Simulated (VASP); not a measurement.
# NiO in VASP: a series of runs

Runs on NiO. Level: PBE+U. Tasks: single point.

Program: VASP 6.6.1. These are calculated values, not measurements. Logs are shortened: lines on timing, memory, paths and dates and some standing lists are left out, and cuts for length are marked.

## (1) The cell of the first run

It takes space group Fm-3m (No. 225, cubic). The conventional cell has a = 4.268 Å, b = 4.268 Å, c = 4.268 Å, α = 90.00°, β = 90.00°, γ = 90.00°. Ni (site symmetry m-3m) has 6 O at 2.13 Å within 2.8 Å. Within 2.8 Å of O (site symmetry m-3m) lie 6 Ni at 2.13 Å.

## (2) Single point, PBE+U, collinear spin, antiferromagnetic start

Input file INCAR:

```
  ALGO = Normal
  EDIFF = 1E-6
  ENCUT = 600
  GGA = PE
  GGA_COMPAT = False
  ISIF = 2
  ISMEAR = 0
  ISPIN = 2
  LASPH = True
  LCHARG = False
  LDAU = True
  LDAUJ = 0 0
  LDAUL = 2 -1
  LDAUPRINT = 1
  LDAUTYPE = 2
  LDAUU = 6.2 0
  LMAXMIX = 4
  LORBIT = 11
  LREAL = False
  LWAVE = False
  MAGMOM = 2 -2 0 0
  NBANDS = 28
  NELM = 200
  PREC = Accurate
  SIGMA = 0.05
```

Input file KPOINTS:

```
k-points
0
Gamma
  5 5 5
```

Input file POSCAR:

```
NiO
1.0
   -2.1337897282     -2.1337897282      4.2675794564
   -4.2675794564     -2.1337897282      2.1337897282
   -2.1337897282     -4.2675794564      2.1337897282
Ni O
2 2
Direct
    0.0000000000      0.0000000000      0.0000000000
    0.5000000000      0.5000000000      0.5000000000
    1.2500000000     -0.7500000000     -0.7500000000
    1.7500000000     -0.2500000000     -0.2500000000
```

Potentials or basis: VASP PAW PBE potentials, release 64 (Ni, O).

Started as:

```bash
cat potpaw_PBE.64/Ni/POTCAR potpaw_PBE.64/O/POTCAR > POTCAR
mpirun -np 1 vasp_std > vasp.out
```

OUTCAR:

```text
EDIFF = 1E-6
   ENCUT = 600
   GGA = PE
   ISIF = 2
   ISMEAR = 0
   ISPIN = 2
   LASPH = True
   LORBIT = 11
   LREAL = False
   NELM = 200
   PREC = Accurate

 ion  position               nearest neighbor table
   1  0.000  0.000  0.000-   4 2.13   4 2.13   4 2.13   3 2.13   3 2.13   3 2.13   2 3.02   2 3.02
                             2 3.02   2 3.02   2 3.02   2 3.02
   2  0.500  0.500  0.500-   3 2.13   3 2.13   3 2.13   4 2.13   4 2.13   4 2.13   1 3.02   1 3.02
                             1 3.02   1 3.02   1 3.02   1 3.02
   3  0.250  0.250  0.250-   1 2.13   1 2.13   1 2.13   2 2.13   2 2.13   2 2.13
   4  0.750  0.750  0.750-   2 2.13   2 2.13   2 2.13   1 2.13   1 2.13   1 2.13

  LATTYP: Found a trigonal (rhomboedric) cell.
 ALAT       =     5.2266960525
 COS(alpha) =     0.8333333333

  Lattice vectors:

 A1 = (  -2.1337897282,  -2.1337897282,   4.2675794564)
 A2 = (  -4.2675794564,  -2.1337897282,   2.1337897282)
 A3 = (  -2.1337897282,  -4.2675794564,   2.1337897282)

Analysis of symmetry for initial positions (statically):
=====================================================================
 Subroutine PRICEL returns following result:

  LATTYP: Found a face centered cubic cell.
 ALAT       =     4.2675794564
[... 12 lines left out ...]
 Subroutine GETGRP returns: Found 12 space group operations
 (whereof 12 operations were pure point group operations)
 out of a pool of 12 trial point group operations.

The static configuration has the point symmetry D_3d.

Analysis of symmetry for dynamics (positions and initial velocities):
=====================================================================
 Subroutine PRICEL returns following result:

  LATTYP: Found a face centered cubic cell.
 ALAT       =     4.2675794564
[... 12 lines left out ...]
 Subroutine GETGRP returns: Found 12 space group operations
 (whereof 12 operations were pure point group operations)
 out of a pool of 12 trial point group operations.

The dynamic configuration has the point symmetry D_3d.

Analysis of structural, dynamic, and magnetic symmetry:
=====================================================================
 Subroutine PRICEL returns following result:

  LATTYP: Found a face centered cubic cell.
 ALAT       =     4.2675794564
[... 12 lines left out ...]
 Subroutine GETGRP returns: Found 12 space group operations
 (whereof 12 operations were pure point group operations)
 out of a pool of 12 trial point group operations.

The overall configuration has the point symmetry D_3d.

 Subroutine INISYM returns: Found 12 space group operations
 (whereof 12 operations are pure point group operations),
 and found     2 'primitive' translations

----------------------------------------------------------------------------------------

                                     Primitive cell

  volume of cell :      19.4305

  direct lattice vectors                    reciprocal lattice vectors
     2.133789728 -2.133789728  0.000000000     0.234324870 -0.234324870  0.234324870
    -0.000000000 -2.133789728 -2.133789728    -0.234324870 -0.234324870 -0.234324870
     2.133789728  0.000000000 -2.133789728     0.234324870  0.234324870 -0.234324870

  length of vectors
     3.017634373  3.017634373  3.017634373     0.405862580  0.405862580  0.405862580

  position of ions in fractional coordinates (direct lattice)
[... 142 lines left out ...]
  o =  0.9801  v =  0.0000  0.0000  0.0000  0.0000  0.0000 -0.1096 -0.7555 -0.0000  0.6459  0.0001      0.0000  0.0000  0.0000  0.0000  0.0000  0.0000  0.0000  0.0000  0.0000  0.0000
  o =  0.9801  v =  0.0000  0.0000  0.0000  0.0000  0.0000  0.8091  0.3096  0.0001  0.4995  0.0000      0.0000  0.0000  0.0000  0.0000  0.0000  0.0000  0.0000  0.0000  0.0000  0.0000
  o =  0.9801  v =  0.0000  0.0000  0.0000  0.0000  0.0000 -0.5774  0.5774 -0.0000  0.5774  0.0000      0.0000  0.0000  0.0000  0.0000  0.0000  0.0000  0.0000  0.0000  0.0000  0.0000
  o =  0.9819  v =  0.5774 -0.5774 -0.0000 -0.5774  0.0000  0.0000  0.0000  0.0000  0.0000  0.0000      0.0000  0.0000  0.0000  0.0000  0.0000  0.0000  0.0000  0.0000  0.0000  0.0000
  o =  0.9819  v = -0.1341 -0.7645 -0.0001  0.6305  0.0008  0.0000  0.0000  0.0000  0.0000  0.0000      0.0000  0.0000  0.0000  0.0000  0.0000  0.0000  0.0000  0.0000  0.0000  0.0000
  o =  0.9819  v =  0.8054  0.2866  0.0008  0.5188  0.0001  0.0000  0.0000  0.0000  0.0000  0.0000      0.0000  0.0000  0.0000  0.0000  0.0000  0.0000  0.0000  0.0000  0.0000  0.0000
  o =  1.0227  v =  0.0000  0.0006 -0.0000 -0.0006  1.0000  0.0000  0.0000  0.0000  0.0000  0.0000      0.0000  0.0000  0.0000  0.0000  0.0000  0.0000  0.0000  0.0000  0.0000  0.0000
  o =  1.0227  v =  0.0006  0.0003 -1.0000  0.0003 -0.0000  0.0000  0.0000  0.0000  0.0000  0.0000      0.0000  0.0000  0.0000  0.0000  0.0000  0.0000  0.0000  0.0000  0.0000  0.0000

atom =   2  type =  1  l = 2

 onsite density matrix

spin component  1

  0.9801 -0.0000  0.0001 -0.0000  0.0000
 -0.0000  0.9801  0.0000  0.0000 -0.0001
  0.0001  0.0000  0.1415  0.0000  0.0000
 -0.0000  0.0000  0.0000  0.9801  0.0001
  0.0000 -0.0001  0.0000  0.0001  0.1415

spin component  2

  0.9819  0.0000 -0.0000  0.0000 -0.0000
  0.0000  0.9819 -0.0000 -0.0000  0.0000
 -0.0000 -0.0000  1.0227 -0.0000 -0.0000
  0.0000 -0.0000 -0.0000  0.9819 -0.0000
 -0.0000  0.0000 -0.0000 -0.0000  1.0227

 occupancies and eigenvectors

  o =  0.1415  v =  0.0000 -0.0001  0.0000  0.0001 -1.0000  0.0000  0.0000  0.0000  0.0000  0.0000      0.0000  0.0000  0.0000  0.0000  0.0000  0.0000  0.0000  0.0000  0.0000  0.0000
  o =  0.1415  v =  0.0001  0.0000 -1.0000  0.0000 -0.0000  0.0000  0.0000  0.0000  0.0000  0.0000      0.0000  0.0000  0.0000  0.0000  0.0000  0.0000  0.0000  0.0000  0.0000  0.0000
  o =  0.9801  v =  0.0000 -0.7071 -0.0000  0.7071  0.0001  0.0000  0.0000  0.0000  0.0000  0.0000      0.0000  0.0000  0.0000  0.0000  0.0000  0.0000  0.0000  0.0000  0.0000  0.0000
  o =  0.9801  v = -0.8165 -0.4082 -0.0001 -0.4082 -0.0000  0.0000  0.0000  0.0000  0.0000  0.0000      0.0000  0.0000  0.0000  0.0000  0.0000  0.0000  0.0000  0.0000  0.0000  0.0000
  o =  0.9801  v =  0.5774 -0.5774  0.0000 -0.5774 -0.0000  0.0000  0.0000  0.0000  0.0000  0.0000      0.0000  0.0000  0.0000  0.0000  0.0000  0.0000  0.0000  0.0000  0.0000  0.0000
  o =  0.9819  v =  0.0000  0.0000  0.0000  0.0000  0.0000  0.5774 -0.5774 -0.0000 -0.5774  0.0000      0.0000  0.0000  0.0000  0.0000  0.0000  0.0000  0.0000  0.0000  0.0000  0.0000
  o =  0.9819  v =  0.0000  0.0000  0.0000  0.0000  0.0000 -0.0405 -0.7265 -0.0000  0.6860  0.0008      0.0000  0.0000  0.0000  0.0000  0.0000  0.0000  0.0000  0.0000  0.0000  0.0000
  o =  0.9819  v =  0.0000  0.0000  0.0000  0.0000  0.0000  0.8155  0.3727  0.0008  0.4428  0.0000      0.0000  0.0000  0.0000  0.0000  0.0000  0.0000  0.0000  0.0000  0.0000  0.0000
  o =  1.0227  v =  0.0000  0.0000  0.0000  0.0000  0.0000  0.0000  0.0006 -0.0000 -0.0006  1.0000      0.0000  0.0000  0.0000  0.0000  0.0000  0.0000  0.0000  0.0000  0.0000  0.0000
  o =  1.0227  v =  0.0000  0.0000  0.0000  0.0000  0.0000  0.0006  0.0003 -1.0000  0.0003 -0.0000      0.0000  0.0000  0.0000  0.0000  0.0000  0.0000  0.0000  0.0000  0.0000  0.0000

 number of electron      31.9999995 magnetization       0.0000000

 Free energy of the ion-electron system (eV)
  ---------------------------------------------------
  ext. energy  EPLUGINS =         0.00000000
  ---------------------------------------------------
  free energy    TOTEN  =       -20.41140068 eV

  energy without entropy =      -20.41140068  energy(sigma->0) =      -20.41140068

 E-fermi :   5.6795     XC(G=0): -12.2703

 val. band max:        5.4631209716   @ k =   0.4000   0.4000   0.4000
 cond. band min:       8.4501366794   @ k =   0.0000   0.0000   0.0000
 fundamental gap:      2.9870157078
 Fermi energy:         5.6795219941

 spin component 1

 k-point     1 :       0.0000    0.0000    0.0000
  band No.  band energies     occupation
      1     -12.2693      1.00000
      2     -11.0014      1.00000
      3      -1.0274      1.00000
      4      -0.5741      1.00000
      5      -0.5740      1.00000
      6       1.2306      1.00000
[... 578 lines left out ...]
     27      23.4022      0.00000
     28      25.7080      0.00000
 Fermi energy:         5.6795219941

 spin component 2

 k-point     1 :       0.0000    0.0000    0.0000
  band No.  band energies     occupation
      1     -12.2693      1.00000
      2     -11.0014      1.00000
      3      -1.0274      1.00000
      4      -0.5741      1.00000
      5      -0.5740      1.00000
      6       1.2306      1.00000
[... 578 lines left out ...]
     27      23.4022      0.00000
     28      25.7080      0.00000

------------------------ aborting loop because EDIFF is reached ----------------------------------------

  FORCE on cell =-STRESS in cart. coord.  units (eV):
  Direction    XX          YY          ZZ          XY          YZ          ZX
  --------------------------------------------------------------------------------------
  -------------------------------------------------------------------------------------
  Total       -2.4101685     -2.4101685     -2.4101685     -0.0149837      0.0149837      0.0149837
  in kB      -99.3672173    -99.3672173    -99.3672173     -0.6177542      0.6177542      0.6177542
  external PRESSURE =     -99.3672173 kB  Pullay stress =       0.0000000 kB

 VOLUME and BASIS-vectors are now :
 -----------------------------------------------------------------------------
  energy-cutoff  :      600.00
  volume of cell :       38.86
      direct lattice vectors                 reciprocal lattice vectors
    -2.133789728 -2.133789728  4.267579456     0.117162435  0.117162435  0.351487305
    -4.267579456 -2.133789728  2.133789728    -0.351487305  0.117162435 -0.117162435
    -2.133789728 -4.267579456  2.133789728     0.117162435 -0.351487305 -0.117162435

 POSITION                                       TOTAL-FORCE (eV/Angst)
 -----------------------------------------------------------------------------------
      0.00000      0.00000      0.00000         0.000000     -0.000000      0.000000
     -4.26758     -4.26758      4.26758         0.000000      0.000000     -0.000000
     -2.13379     -2.13379      2.13379        -0.000000     -0.000000      0.000000
     -6.40137     -6.40137      6.40137         0.000000      0.000000     -0.000000
 -----------------------------------------------------------------------------------
    total drift:                                0.000000      0.000000      0.000000

  FREE ENERGIE OF THE ION-ELECTRON SYSTEM (eV)
  ---------------------------------------------------
  free  energy   TOTEN  =       -20.4114006763 eV

  energy  without entropy=      -20.4114006763  energy(sigma->0) =      -20.41140068

 total charge

# of ion       s       p       d       tot
------------------------------------------
    1        0.323   0.375   8.189   8.888
    2        0.323   0.375   8.189   8.888
    3        1.547   3.442   0.000   4.989
    4        1.547   3.442   0.000   4.989
--------------------------------------------------
tot          3.740   7.635  16.379  27.753

 magnetization (x)

# of ion       s       p       d       tot
------------------------------------------
    1       -0.001  -0.004   1.766   1.761
    2        0.001   0.004  -1.766  -1.761
    3        0.000   0.000   0.000   0.000
    4        0.000   0.000   0.000   0.000
--------------------------------------------------
tot          0.000   0.000   0.000   0.000
```

It took 3.9 min on 1 thread of Oxide Virtual Turin-like, shared host; peak memory 0.29 GiB.

Results:

| Quantity | Value |
| --- | --- |
| Free energy | -20.4114 eV |
| Pressure | -9.9 GPa |
| Band gap on the k mesh | 2.99 eV |
| Net moment | 0.00 μB per cell |
| Site moments | Ni +1.76, -1.76; O +0.00 μB |
| Valence electrons inside the program's atomic spheres | Ni 8.89; O 4.99 |

Eigenvalues of the final occupation matrices:
| site | spin | trace | eigenvalues |
| --- | --- | --- | --- |
| site 1 d | 1 | 4.99 | 0.98 0.98 0.98 1.02 1.02 |
| site 1 d | 2 | 3.22 | 0.14 0.14 0.98 0.98 0.98 |
| site 2 d | 1 | 3.22 | 0.14 0.14 0.98 0.98 0.98 |
| site 2 d | 2 | 4.99 | 0.98 0.98 0.98 1.02 1.02 |

Caveat: the k points lie up to 0.49 Å⁻¹ apart; an odd mesh through Γ misses points on the zone boundary, where band edges can lie.

## (3) Single point, PBE+U, collinear spin, antiferromagnetic start

This run uses another cell than the first one, of 9.60 Å³/atom.

Input file INCAR:

```
PREC = Accurate
ENCUT = 600
EDIFF = 1E-6
ISMEAR = 0
SIGMA = 0.05
LREAL = F
LASPH = T
NELM = 200
ALGO = Normal
ISIF = 2
LWAVE = F
LCHARG = F
ISPIN = 2
MAGMOM = 1.86 -1.86 0 0
LORBIT = 11
LMAXMIX = 4
LDAU = T
LDAUTYPE = 2
LDAUL = 2 -1
LDAUU = 6.2 0
LDAUJ = 0 0
LDAUPRINT = 1
GGA = PE
NBANDS = 28
GGA_COMPAT = F
```

Input file KPOINTS:

```
regular mesh
0
Gamma
  10 10 10
```

Input file POSCAR:

```
NiO
1.0
   -2.1228604664     -2.1228604664      4.2491414864
   -4.2491414864     -2.1228604664      2.1228604664
   -2.1228604664     -4.2491414864      2.1228604664
Ni O
2 2
Direct
    0.0000000000      0.0000000000      0.0000000000
    0.5000000000      0.5000000000      0.5000000000
    1.2499999993     -0.7500000007     -0.7500000007
    1.7500000007     -0.2499999993     -0.2499999993
```

Potentials or basis: VASP PAW PBE potentials, release 64 (Ni, O).

Started as:

```bash
cat potpaw_PBE.64/Ni/POTCAR potpaw_PBE.64/O/POTCAR > POTCAR
mpirun -np 1 vasp_std > vasp.out
```

OUTCAR:

```text
PREC = Accurate
   ENCUT = 600
   EDIFF = 1E-6
   ISMEAR = 0
   LREAL = F
   LASPH = T
   NELM = 200
   ISIF = 2
   ISPIN = 2
   LORBIT = 11
   GGA = PE

 ion  position               nearest neighbor table
   1  0.000  0.000  0.000-   4 2.13   4 2.13   4 2.13   3 2.13   3 2.13   3 2.13   2 3.00   2 3.00
                             2 3.00   2 3.00   2 3.00   2 3.00
   2  0.500  0.500  0.500-   3 2.13   4 2.13   3 2.13   3 2.13   4 2.13   4 2.13   1 3.00   1 3.00
                             1 3.00   1 3.00   1 3.00   1 3.00
[... 1823 lines left out ...]
    -2.122860466 -2.122860466  4.249141486     0.117528837  0.117528837  0.352775883
    -4.249141486 -2.122860466  2.122860466    -0.352775883  0.117528837 -0.117528837
    -2.122860466 -4.249141486  2.122860466     0.117528837 -0.352775883 -0.117528837

 POSITION                                       TOTAL-FORCE (eV/Angst)
 -----------------------------------------------------------------------------------
      0.00000      0.00000      0.00000         0.000000      0.000000      0.000000
     -4.24743     -4.24743      4.24743         0.000000      0.000000      0.000000
     -2.12372     -2.12372      2.12372        -0.000000     -0.000000      0.000000
     -6.37115     -6.37115      6.37115         0.000000      0.000000     -0.000000
 -----------------------------------------------------------------------------------
    total drift:                               -0.000000     -0.000000      0.000000

  FREE ENERGIE OF THE ION-ELECTRON SYSTEM (eV)
  ---------------------------------------------------
  free  energy   TOTEN  =       -20.4383860594 eV

  energy  without entropy=      -20.4383860594  energy(sigma->0) =      -20.43838606

 total charge

# of ion       s       p       d       tot
------------------------------------------
    1        0.327   0.383   8.199   8.909
    2        0.327   0.383   8.199   8.909
    3        1.547   3.448   0.000   4.994
    4        1.547   3.448   0.000   4.994
--------------------------------------------------
tot          3.747   7.662  16.397  27.806

 magnetization (x)

# of ion       s       p       d       tot
------------------------------------------
    1       -0.001  -0.004   1.764   1.759
    2        0.001   0.004  -1.764  -1.759
    3        0.000   0.000   0.000   0.000
    4        0.000   0.000   0.000   0.000
--------------------------------------------------
tot          0.000   0.000   0.000   0.000
```

stdout:

```text
POSCAR found type information on POSCAR NiO
 POSCAR found :  2 types and       4 ions
 scaLAPACK will be used
 LDA part: xc-table for (Slater+PW92), standard interpolation
 POSCAR, INCAR and KPOINTS ok, starting setup
 FFT: planning ... GRIDC
 FFT: planning ... GRID_SOFT
 FFT: planning ... GRID
 WAVECAR not read
 entering main loop
```

It took 23 min on 1 thread of Oxide Virtual Turin-like, shared host; peak memory 0.43 GiB.

Results:

| Quantity | Value |
| --- | --- |
| Free energy | -20.4384 eV |
| Pressure | -8.2 GPa |
| Band gap on the k mesh | 3.04 eV |
| Net moment | 0.00 μB per cell |
| Site moments | Ni +1.76, -1.76; O +0.00 μB |
| Valence electrons inside the program's atomic spheres | Ni 8.91; O 4.99 |

Levels at points of the mesh, in eV from the valence-band top:
Spin up:
```
           k point  band 12  band 13  band 14  band 15  band 16  band 17  band 18  band 19  band 20  band 21
(0.00, 0.00, 0.00)    -0.70    -0.70    -0.68    -0.68    -0.66     3.04     4.24     4.24     7.14    11.31
(0.50, 0.00, 0.00)    -2.21    -1.87    -1.66    -1.22    -0.58     4.17     4.19     8.74     9.04    10.93
(0.50, 0.50, 0.00)    -2.04    -1.98    -1.96    -0.63    -0.52     4.41     4.54     7.16     7.49    11.30
(0.50, 0.50, 0.50)    -1.93    -1.25    -1.25     0.00     0.00     4.11     4.11     5.74     5.86    12.99
```
Spin down:
```tsv
k point	band 12	band 13	band 14	band 15	band 16	band 17	band 18	band 19	band 20	band 21
(0.00, 0.00, 0.00)	-0.70	-0.70	-0.68	-0.68	-0.66	3.04	4.24	4.24	7.14	11.31
(0.50, 0.00, 0.00)	-2.21	-1.87	-1.66	-1.22	-0.58	4.17	4.19	8.74	9.04	10.93
(0.50, 0.50, 0.00)	-2.04	-1.98	-1.96	-0.63	-0.52	4.41	4.54	7.16	7.49	11.30
(0.50, 0.50, 0.50)	-1.93	-1.25	-1.25	0.00	0.00	4.11	4.11	5.74	5.86	12.99
```

Eigenvalues of the final occupation matrices:
```tsv
site	spin	trace	eigenvalues
site 1 d	1	4.99	0.98 0.98 0.98 1.02 1.02
site 1 d	2	3.23	0.14 0.14 0.98 0.98 0.98
site 2 d	1	3.23	0.14 0.14 0.98 0.98 0.98
site 2 d	2	4.99	0.98 0.98 0.98 1.02 1.02
```

Caveat: the cell stands under tension. The state reached can hang on the start; a lower one may exist.

(Part 1 of 2 ends here.)
